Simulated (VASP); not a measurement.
# Ni2Au: single point with PBE

Ni2Au:

```xyz
6
Lattice="0.0000 3.2413 3.2413 3.2413 0.0000 3.2413 3.2413 3.2413 0.0000" Properties=species:S:1:pos:R:3 pbc="T T T"
Ni    4.0517    4.0517    4.0517
Ni    4.0517    2.4310    2.4310
Ni    2.4310    2.4310    4.0517
Ni    2.4310    4.0517    2.4310
Au    0.0000    0.0000    0.0000
Au    1.6207    1.6207    1.6207
```

| Property | Result |
| --- | --- |
| Program | VASP 6.6.1 |
| Task | single point |
| Functional | PBE |
| Potentials or basis | VASP PAW PBE potentials, release 64 (Ni, Au) |
| Cutoff | 600 eV |
| k mesh | 9 × 9 × 9 |
| Occupations | gaussian, width 0.0509 eV |
| Spin | no spin polarisation |

```yaml
Pressure: 35.5 GPa
Band_gap_on_the_k_mesh: zero (bands 31 and 32 overlap by 0.88 eV)
```

Levels at points of the mesh, in eV from the Fermi level:
```
           k point  band 27  band 28  band 29  band 30  band 31  band 32  band 33  band 34  band 35  band 36
(0.00, 0.00, 0.00)    -0.28    -0.28     0.30     0.44     0.44     0.44     3.68     3.68     3.68     5.49
```

Run time: 3 min on 1 thread of Intel(R) Xeon(R) Processor (Emerald Rapids), with other jobs on the host, peak memory 0.3 GiB.

Caveat: the cell stands under pressure; spin-orbit coupling is left out, which moves the levels of the heavy elements. Spin polarisation is off, so any magnetic state and its effect on volume and gap are missing.
